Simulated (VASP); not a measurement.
Write the native input for VASP 6.6.1 that does the following.

```
Task                   : single point
Functional             : PBE
Potentials or basis    : VASP PAW PBE potentials, release 64 (Se, W_sv)
Cutoff                 : 400 eV
k mesh                 : 12 × 12 × 1
Occupations            : gaussian, width 0.02 eV
Spin                   : no spin polarisation
Dipole correction      : yes
Further INCAR settings : ALGO = Normal; EDIFF = 1e-06; NBANDS = 20; NELMDL = -8
```

The structure of WSe2 lies in POSCAR:

```
WSe2
1.0
    3.3534019820      0.0000000000      0.0000000000
   -1.6767009910      2.9041313060      0.0000000000
    0.0000000000      0.0000000000     26.6638158530
Se W
2 1
Direct
    0.3333333333      0.6666666667      0.4375200469
    0.3333333333      0.6666666667      0.5624799531
    0.6666666667      0.3333333333      0.5000000000
```

The input as run:

INCAR

```
PREC = Accurate
ENCUT = 400
EDIFF = 1E-6
ISMEAR = 0
SIGMA = 0.02
LREAL = False
LASPH = True
NELM = 120
ALGO = Normal
ISIF = 2
LWAVE = False
LCHARG = False
LDIPOL = True
IDIPOL = 3
DIPOL = 0.5 0.5 0.500
GGA = PE
NBANDS = 20
GGA_COMPAT = False
NELMDL = -8
```

KPOINTS

```
Automatic mesh
0
Gamma
  12 12 1
```

Potentials or basis: VASP PAW PBE potentials, release 64 (Se, W_sv).

Command:

```bash
$ cat potpaw_PBE.64/Se/POTCAR potpaw_PBE.64/W_sv/POTCAR > POTCAR
$ mpirun -np 1 vasp_std > vasp.out
```

It gave:

* Largest force: 0.047 eV/Å
* Band gap on the k mesh: 1.43 eV

Caveat: spin-orbit coupling is left out, which moves the levels of the heavy elements.

It took 2.4 min on 1 thread of Intel Xeon 8481C (shared host), peak memory 0.33 GiB.
